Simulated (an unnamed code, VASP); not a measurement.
## One calculation of Hf, two programs

```
Hf
1.0
     0.00000    2.23106    2.23106
     2.23106    0.00000    2.23106
     2.23106    2.23106    0.00000
Hf
1
Cartesian
  0.0000 0.0000 0.0000
```

Alike in both runs: task relaxation of cell and atoms; functional r2SCAN; k mesh 16 × 16 × 16; occupations gaussian, width 0.1 eV; no spin polarisation.

|  | VASP | unnamed code |
| --- | --- | --- |
| version | VASP 6.6.1 | unnamed code |
| potentials or method | VASP PAW PBE potentials, release 64 (Hf_pv) | scalar-relativistic, plane waves, PAW |
| plane-wave cutoff (eV) | 600 | 500 |
| valence electrons in the cell | 10 | 26 |

```tsv
	VASP	unnamed code	unnamed code less VASP
gap on the k mesh at the Fermi level, each at its own relaxed structure (eV)	none	none	-
relaxed volume (Å³/atom)	22.36	22.47	+0.115
relaxed length of the cell vector where the two differ most in proportion (Å)	3.162	3.167	+0.0054
```

VASP's potentials were made for PBE, not for r2SCAN. A gap of «none» marks a metal or a gap that the smearing closes. VASP's potentials hold 10 valence electrons a cell and the unnamed code's 26, so a difference there can come from the potentials and not from the codes.

Spin-orbit coupling is off throughout.

Cost of the runs:

- unnamed code: 12 s of wall time on 1 thread of an Intel Xeon 6975P-C (Granite Rapids), started by `dft run input.yaml --threads 1 --pin off --max-ram 2560MiB --backend cpu --events-out ev --progress --plain --runs-dir out`.

Each time is that of a single run on a host shared with other jobs, which can slow it. The unnamed code's time covers its whole relaxation, of 4 steps. The unnamed code was a development build.
